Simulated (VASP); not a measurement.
# BN (P6_3mc) in VASP: G0W0 quasiparticle levels with PBEsol

Aim: the G0W0 quasiparticle levels of BN with PBEsol.

All numbers are computed with VASP 6.6.1; they aren't measurements. Logs are shortened: lines on timing, memory, paths and dates and some standing lists are left out, and cuts for length are marked.

## Step 1: The cell of the first run

Symmetry: P6_3mc, No. 186, hexagonal system. The conventional cell has a = 2.544 Å, b = 2.544 Å, c = 4.208 Å, α = 90.00°, β = 90.00°, γ = 120.00°. Within 2.1 Å of B (site symmetry 3m) lie 4 N at 1.56 to 1.58 Å. Within 2.1 Å of N (site symmetry 3m) lie 4 B at 1.56 to 1.58 Å.

## Step 2: G0W0 quasiparticle levels, PBEsol

File POSCAR:

```
BN
1.0
    2.5439493101      0.0000000000      0.0000000000
   -1.2719746550      2.2031247285      0.0000000000
    0.0000000000      0.0000000000      4.2078167837
B N
2 2
Direct
    0.6666666667      0.3333333333      0.0002035745
    0.3333333333      0.6666666667      0.5002035745
    0.6666666667      0.3333333333      0.3747964255
    0.3333333333      0.6666666667      0.8747964255
```

File INCAR.step1:

```
SYSTEM = BN
ALGO     = Normal         ! electronic algorithm
EDIFF    = 1E-8           ! SCF threshold, eV
ENCUT    = 500            ! plane-wave cutoff, eV
GGA      = PS             ! functional
ISMEAR   = 0              ! smearing method
LASPH    = .True.         ! aspherical terms in the spheres
LCHARG   = .False.        ! write CHGCAR
LREAL    = .False.        ! projectors in reciprocal space
LWAVE    = .True.         ! write WAVECAR
NELM     = 60             ! most SCF steps
PREC     = Accurate       ! precision mode
SIGMA    = 0.01           ! smearing width, eV
```

File INCAR.step2:

```
SYSTEM = BN
ALGO     = Exact          ! electronic algorithm
EDIFF    = 1E-8           ! SCF threshold, eV
ENCUT    = 500            ! plane-wave cutoff, eV
GGA      = PS             ! functional
ISMEAR   = 0              ! smearing method
ISTART   = 1            
LASPH    = .True.         ! aspherical terms in the spheres
LCHARG   = .False.        ! write CHGCAR
LOPTICS  = .True.         ! frequency-dependent dielectric function
LREAL    = .False.        ! projectors in reciprocal space
LWAVE    = .True.         ! write WAVECAR
NBANDS   = 38             ! bands
NELM     = 1              ! most SCF steps
PREC     = Accurate       ! precision mode
SIGMA    = 0.01           ! smearing width, eV
```

File INCAR.step3:

```
SYSTEM = BN
ALGO     = EVGW0          ! electronic algorithm
EDIFF    = 1E-8           ! SCF threshold, eV
ENCUT    = 500            ! plane-wave cutoff, eV
ENCUTGW  = 100.0          ! cutoff of the response function
GGA      = PS             ! functional
ISMEAR   = 0              ! smearing method
ISTART   = 1            
LASPH    = .True.         ! aspherical terms in the spheres
LCHARG   = .False.        ! write CHGCAR
LREAL    = .False.        ! projectors in reciprocal space
LWAVE    = .False.        ! write WAVECAR
NBANDS   = 38             ! bands
NBANDSGW = 16           
NELMGW   = 1            
NOMEGA   = 48             ! frequency points
PREC     = Accurate       ! precision mode
PRECFOCK = Fast         
SIGMA    = 0.01           ! smearing width, eV
```

File KPOINTS:

```
k-points
0
Gamma
  6 6 4
  0 0 0
```

Potentials or basis: VASP PAW PBE potentials, release 64 (B_GW, N_GW).

Launch:

```
$ cat potpaw_PBE.64/B_GW/POTCAR potpaw_PBE.64/N_GW/POTCAR > POTCAR
$ cp INCAR.step1 INCAR
$ mpirun -np 1 vasp_std > vasp.out
$ cp INCAR.step2 INCAR
$ mpirun -np 1 vasp_std > vasp.out
$ cp INCAR.step3 INCAR
$ mpirun -np 1 vasp_std > vasp.out
```

OUTCAR:

```text
SYSTEM = BN
   EDIFF = 1E-8
   ENCUT = 500
   ENCUTGW = 100.0
   GGA = PS
   ISMEAR = 0
   ISTART = 1
   LASPH = .True.
   LREAL = .False.
   NELMGW = 1
   PREC = Accurate
   PRECFOCK = Fast

 ion  position               nearest neighbor table
   1  0.667  0.333  0.000-   4 1.56   4 1.56   4 1.56   3 1.58
   2  0.333  0.667  0.500-   3 1.56   3 1.56   3 1.56   4 1.58
   3  0.667  0.333  0.375-   2 1.56   2 1.56   2 1.56   1 1.58
   4  0.333  0.667  0.875-   1 1.56   1 1.56   1 1.56   2 1.58

  LATTYP: Found a hexagonal cell.
 ALAT       =     2.5439493101
 C/A-ratio  =     1.6540489887

  Lattice vectors:

 A1 = (   2.5439493101,   0.0000000000,   0.0000000000)
 A2 = (  -1.2719746550,   2.2031247285,   0.0000000000)
 A3 = (   0.0000000000,   0.0000000000,   4.2078167837)

Analysis of symmetry for initial positions (statically):
=====================================================================
 Subroutine PRICEL returns:
 Original cell was already a primitive cell.

 Routine SETGRP: Setting up the symmetry group for a
 hexagonal supercell.

 Subroutine GETGRP returns: Found 12 space group operations
 (whereof  6 operations were pure point group operations)
 out of a pool of 24 trial point group operations.

The static configuration has the point symmetry C_3v.
 The point group associated with its full space group is C_6v.

Analysis of symmetry for dynamics (positions and initial velocities):
=====================================================================
 Subroutine PRICEL returns:
 Original cell was already a primitive cell.

 Routine SETGRP: Setting up the symmetry group for a
 hexagonal supercell.

 Subroutine GETGRP returns: Found 12 space group operations
 (whereof  6 operations were pure point group operations)
 out of a pool of 24 trial point group operations.

The dynamic configuration has the point symmetry C_3v.
 The point group associated with its full space group is C_6v.

 Subroutine INISYM returns: Found 12 space group operations
 (whereof  6 operations are pure point group operations),
 and found     1 'primitive' translations

----------------------------------------------------------------------------------------

                                     Primitive cell

  volume of cell :      23.5833

  direct lattice vectors                    reciprocal lattice vectors
     2.543949310  0.000000000  0.000000000     0.393089593  0.226950383  0.000000000
    -1.271974655  2.203124729  0.000000000     0.000000000  0.453900765  0.000000000
     0.000000000  0.000000000  4.207816784     0.000000000  0.000000000  0.237652933

  length of vectors
     2.543949310  2.543949310  4.207816784     0.453900765  0.453900765  0.237652933

  position of ions in fractional coordinates (direct lattice)
     0.666666667  0.333333333  0.000203574
     0.333333333  0.666666667  0.500203574
     0.666666667  0.333333333  0.374796426
     0.333333333  0.666666667  0.874796426

  ion indices of the primitive-cell ions
   primitive index   ion index
                 1           1
                 2           2
                 3           3
                 4           4

----------------------------------------------------------------------------------------

 KPOINTS: k-points

Automatic generation of k-mesh.
 Grid dimensions read from file:
 generate k-points for:    6    6    4

 Generating k-lattice:

  Cartesian coordinates                     Fractional coordinates (reciprocal lattice)
     0.065514932  0.037825064  0.000000000     0.166666667 -0.000000000  0.000000000
     0.000000000  0.075650128  0.000000000     0.000000000  0.166666667  0.000000000
     0.000000000  0.000000000  0.059413233     0.000000000  0.000000000  0.250000000

  Length of vectors
     0.075650128  0.075650128  0.059413233

  Shift w.r.t. Gamma in fractional coordinates (k-lattice)
     0.000000000  0.000000000  0.000000000

 Subroutine IBZKPT returns following result:
 ===========================================

 Found     21 irreducible k-points:

 Following reciprocal coordinates:
            Coordinates               Weight
  0.000000  0.000000  0.000000      1.000000
  0.166667  0.000000  0.000000      6.000000
  0.333333 -0.000000  0.000000      6.000000
  0.500000 -0.000000  0.000000      3.000000
  0.166667  0.166667  0.000000      6.000000
  0.333333  0.166667  0.000000     12.000000
[... 13 lines left out ...]
  0.333333  0.166667  0.500000     12.000000
  0.333333  0.333333  0.500000      2.000000
   k-points           NKPTS =     21   k-points in BZ     NKDIM =    144   number of bands    NBANDS=     38
   number of dos      NEDOS =    301   number of ions     NIONS =      4
   total plane-waves  NPLWV =  12800
   dimension x,y,z NGX =    20 NGY =   20 NGZ =   32
   dimension x,y,z NGXF=    40 NGYF=   40 NGZF=   64
   ions per type =               2   2
   NGX,Y,Z   is equivalent  to a cutoff of  13.07, 13.07, 12.64 a.u.
   NGXF,Y,Z  is equivalent  to a cutoff of  26.14, 26.14, 25.29 a.u.
 SYSTEM =  BN
   PREC   = accura    normal or accurate (medium, high low for compatibility)
   ISTART =      1    job   : 0-new  1-cont  2-samecut
   ICHARG =      0    charge: 1-file 2-atom 10-const
   ISPIN  =      1    spin polarized calculation?
   LNONCOLLINEAR =      F non collinear calculations
   LSORBIT =      F    spin-orbit coupling
   LASPH  =      T    aspherical Exc in radial PAW
   ENCUT  =  500.0 eV  36.75 Ry    6.06 a.u.   4.64  4.64  7.67*2*pi/ulx,y,z
   NELM   =     60;   NELMIN=  2; NELMDL=  0     # of ELM steps
   EDIFF  = 0.1E-07   stopping-criterion for ELM
   LREAL  =      F    real-space projection
   EDIFFG = 0.1E-06   stopping-criterion for IOM
   NSW    =      0    number of steps for IOM
   IBRION =     -1    ionic relax: 0-MD 1-quasi-New 2-CG
   NFREE  =      0    steps in history (QN), initial steepest desc. (CG)
   ISIF   =      0    stress and relaxation
   ISYM   =      3    0-nonsym 1-usesym 2-fastsym
   POTIM  = 0.5000    time-step for ionic-motion
   TEBEG  =    0.0;   TEEND  =   0.0 temperature during run
   PSTRESS=    0.0 pullay stress
   NELECT =      16.0000    total number of electrons
   NUPDOWN=      -1.0000    fix difference up-down
   EMIN   =  10.00;   EMAX   =-10.00  energy-range for DOS
   EFERMI =   0.00;   METHOD = LEGACY
   ISMEAR =     0;   SIGMA  =   0.01  broadening in eV -4-tet -1-fermi 0-gaus
   EFERMI_NEDOS =   21; number of points for ismear=-14 and -15
   IALGO  =     38    algorithm
   IMIX   =      4    mixing-type and parameters
     AMIX     =   0.40;   BMIX     =  1.00
     AMIX_MAG =   1.60;   BMIX_MAG =  1.00
  volume/ion in A,a.u.               =       5.90        39.79
  Fermi-wavevector in a.u.,A,eV,Ry     =   1.438512  2.718393 28.154749  2.069316
  Thomas-Fermi vector in A             =   2.557470
   LORBIT       =      0    0 simple, 1 ext, 2 COOP (PROOUT), +10 PAW based schemes
   GGA     = PS    functional components
   LHFCALC =     T    Hartree Fock is set to
   PRECFOCK=fast      Normal, Fast or Accurate (Low or Medium for compatibility)
   ENCUT4O =  -1.0   cutoff for four orbital integrals eV
   NKREDX  =     1    reduce k-point grid by
   NKREDY  =     1    reduce k-point grid by
   NKREDZ  =     1    reduce k-point grid by
   AEXX    =    1.0000 exact exchange contribution
   HFSCREEN=    0.0000 screening length (either q_TF or 0.3 A-1)
   HFSCREENC=   0.0000 screening length for correlation (either q_TF or 0.3 A-1)
   ENCUTFOCK=  -1.0 apply spherical cutoff to Coloumb kernel
   IVDW    =     0    specifies the selected vdW correction
   LEPSILON=     F    determine dielectric tensor
   LRPA    =     F    only Hartree local field effects (RPA)
   LRPAFORCE           =     F    calculate RPA forces
   ENCUTGW             = 100.0    cutoff for response function in eV
   ENCUTGWSOFT         =  80.0    soft cutoff for Coulomb kernel in GW response function in eV
   ENCUTLF             =  -1.0    cutoff for local field effects
   NELMGW              =     1    number of iterations in solving QP/BSE equation
   NELMHF              =     1    number of iterations in the inner HF iteration
   NKREDLFX            =     1    NKREDLFY  =   1   NKREDLFZ  =   1
 non-spin polarized calculation
 Gauss-broadening in eV      SIGMA  =   0.01
  energy-cutoff  :      500.00
  volume of cell :       23.58
 maximum number of plane-waves:       609
 NGX is ok and might be reduce to    20
  NGX = 12; NGY = 12; NGZ = 20
   NGX =  9   NGY =  9   NGZ = 15
 maximum number of plane-waves:        60
 NGX is ok and might be reduce to    10

 QP shifts <psi_nk| G(iteration)W_0 |psi_nk>: iteration 1
 for sc-GW calculations column KS-energies equals QP-energies in previous step
 and V_xc(KS)=  KS-energies - (<T + V_ion + V_H > + <T+V_H+V_ion>^1  + <V_x>^1)

 k-point   1 :       0.0000    0.0000    0.0000
  band No.  KS-energies  QP-energies   sigma(KS)   V_xc(KS)     V^pw_x(r,r')   Z            occupation Imag(sigma)

      1     -12.8534     -14.5157     -17.5844     -15.4520     -26.4490       0.7795       2.0000       1.5550
      2      -8.6404      -9.9639     -18.4629     -16.7276     -26.6843       0.7627       2.0000       0.9782
      3      -3.4332      -4.6019     -16.0464     -14.5226     -21.6592       0.7669       2.0000       0.3125
      4       5.4596       5.0009     -17.8932     -17.3337     -21.5853       0.8198       2.0000       0.1039
      5       5.4596       5.0009     -17.8932     -17.3337     -21.5853       0.8198       2.0000       0.1039
      6       7.3298       7.1115     -18.3697     -18.1060     -21.6728       0.8279       2.0000       0.0891
[... 8 lines left out ...]
     15      19.4768      21.6816     -12.0297     -14.7132      -6.9918       0.8216       0.0000      -0.1356
     16      23.7132      26.0622     -13.5162     -16.5139      -7.3812       0.7836       0.0000      -0.2523

 k-point   2 :       0.1667    0.0000    0.0000
  band No.  KS-energies  QP-energies   sigma(KS)   V_xc(KS)     V^pw_x(r,r')   Z            occupation Imag(sigma)

      1     -12.2495     -13.8514     -17.6060     -15.5490     -26.3707       0.7788       2.0000       1.4698
      2      -8.1875      -9.4859     -18.5660     -16.8571     -26.6875       0.7598       2.0000       0.9058
      3      -2.8356      -3.9767     -16.1085     -14.6257     -21.5398       0.7695       2.0000       0.2801
      4       3.0803       2.3366     -17.3499     -16.4310     -21.4521       0.8093       2.0000       0.1292
      5       4.4997       3.9392     -17.5911     -16.9053     -21.4186       0.8173       2.0000       0.1119
      6       5.6026       5.1262     -18.1511     -17.5701     -21.8788       0.8199       2.0000       0.1050
[... 8 lines left out ...]
     15      21.0774      23.4055     -12.3755     -15.2484      -6.9883       0.8103       0.0000      -0.1642
     16      22.7912      24.8750     -12.3820     -14.9734      -6.8223       0.8041       0.0000      -0.2005

 k-point   3 :       0.3333   -0.0000    0.0000
  band No.  KS-energies  QP-energies   sigma(KS)   V_xc(KS)     V^pw_x(r,r')   Z            occupation Imag(sigma)

      1     -10.5370     -11.9893     -17.7816     -15.9020     -26.2435       0.7727       2.0000       1.2142
      2      -7.2174      -8.4607     -18.8649     -17.2190     -26.7883       0.7554       2.0000       0.7733
      3      -1.1891      -2.2145     -16.2402     -14.9312     -21.1578       0.7834       2.0000       0.2128
      4      -0.6671      -1.7763     -16.8290     -15.4150     -21.8728       0.7844       2.0000       0.2066
      5       2.0445       1.1645     -17.6875     -16.5903     -22.2219       0.8020       2.0000       0.1507
      6       3.1165       2.4173     -17.3374     -16.4744     -21.4401       0.8102       2.0000       0.1272
[... 334 lines left out ...]
      1      -8.0790      -9.3618     -18.4367     -16.7454     -26.4696       0.7585       2.0000       0.8735
      2      -8.0790      -9.3618     -18.4367     -16.7454     -26.4696       0.7585       2.0000       0.8735
      3      -1.5523      -2.6822     -16.7447     -15.2908     -22.0140       0.7771       2.0000       0.2356
      4      -1.5523      -2.6822     -16.7447     -15.2908     -22.0140       0.7771       2.0000       0.2356
      5       1.9717       1.1571     -16.9058     -15.8937     -21.1427       0.8049       2.0000       0.1429
      6       1.9717       1.1571     -16.9058     -15.8937     -21.1427       0.8049       2.0000       0.1429
[... 8 lines left out ...]
     15      23.8170      26.2202     -13.2521     -16.3104      -7.1703       0.7858       0.0000      -0.2439
     16      23.8170      26.2202     -13.2521     -16.3104      -7.1703       0.7858       0.0000      -0.2439

 k-point  21 :       0.3333    0.3333    0.5000
  band No.  KS-energies  QP-energies   sigma(KS)   V_xc(KS)     V^pw_x(r,r')   Z            occupation Imag(sigma)

      1      -7.3225      -8.5649     -18.8400     -17.1953     -26.7858       0.7554       2.0000       0.7871
      2      -7.3225      -8.5649     -18.8400     -17.1953     -26.7858       0.7554       2.0000       0.7871
      3      -1.2937      -2.4613     -16.8450     -15.3450     -22.0944       0.7784       2.0000       0.2276
      4      -1.2937      -2.4613     -16.8450     -15.3450     -22.0944       0.7784       2.0000       0.2276
      5      -0.2505      -1.1986     -16.1480     -14.9532     -20.7375       0.7934       2.0000       0.1844
      6      -0.2505      -1.1986     -16.1480     -14.9532     -20.7375       0.7934       2.0000       0.1844
[... 8 lines left out ...]
     15      24.2946      26.7242     -13.3378     -16.4563      -7.0266       0.7791       0.0000      -0.2685
     16      24.2946      26.7242     -13.3378     -16.4563      -7.0266       0.7791       0.0000      -0.2685
```

Wall time 3.6 min (1 thread of Intel Xeon 8259CL, shared host); peak memory 0.33 GiB.

Results:

```yaml
Quasiparticle_gap: 6.49 eV
Least_direct_quasiparticle_gap: 10.16 eV
Band_gap_of_the_starting_levels_on_the_mesh: 4.97 eV
Least_direct_gap_of_the_starting_levels_on_the_mesh: 8.22 eV
```

Caveat: the k points lie up to 0.48 Å⁻¹ apart; bands, screening cutoff and mesh are small and nothing is extrapolated, so the quasiparticle values aren't converged.
